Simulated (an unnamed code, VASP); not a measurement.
**NbC in VASP and in the unnamed code**

```
Nb C
1.0
     0.00000    2.23455    2.23455
     2.23455    0.00000    2.23455
     2.23455    2.23455    0.00000
Nb C
1 1
Direct
  0.00000 0.00000 0.00000
  0.50000 0.50000 0.50000
```

Alike in both runs: functional PBE; k mesh 10 × 10 × 10; occupations fermi-dirac, width 0.05 eV; no spin polarisation.

|  | VASP | unnamed code |
| --- | --- | --- |
| version | VASP 6.6.1 | unnamed code |
| potentials or method | VASP PAW PBE potentials, release 64 (Nb_sv, C), cutoff 600 eV | all-electron LAPW, scalar-relativistic |
| task | single point | band structure |

|  | VASP | unnamed code | unnamed code less VASP |
| --- | --- | --- | --- |
| gap on the k mesh at the Fermi level (eV) | none | none | - |
| pressure (GPa) | 2.5 | 3.2 | +0.63 |

A gap of «none» marks a metal or a gap that the smearing closes. The unnamed code ran all-electron here, and VASP with PAW potentials.

Cost of the runs:

|  | VASP | unnamed code |
| --- | --- | --- |
| wall time | not given | 12 s |
| run on | 1 core | 1 thread |
| processor | Intel Xeon 6975P-C (Granite Rapids) | Arm Neoverse V1 |
| launch command | `mpirun -np 1 vasp_std > vasp.out` | `dft run input.yaml --threads 1 --pin off --max-ram 3072MiB --backend cpu --events-out ev --progress --plain --runs-dir out` |

Each time is that of a single run on a host shared with other jobs, which can slow it. A run may also have computed things that aren't shown. The unnamed code was a development build.
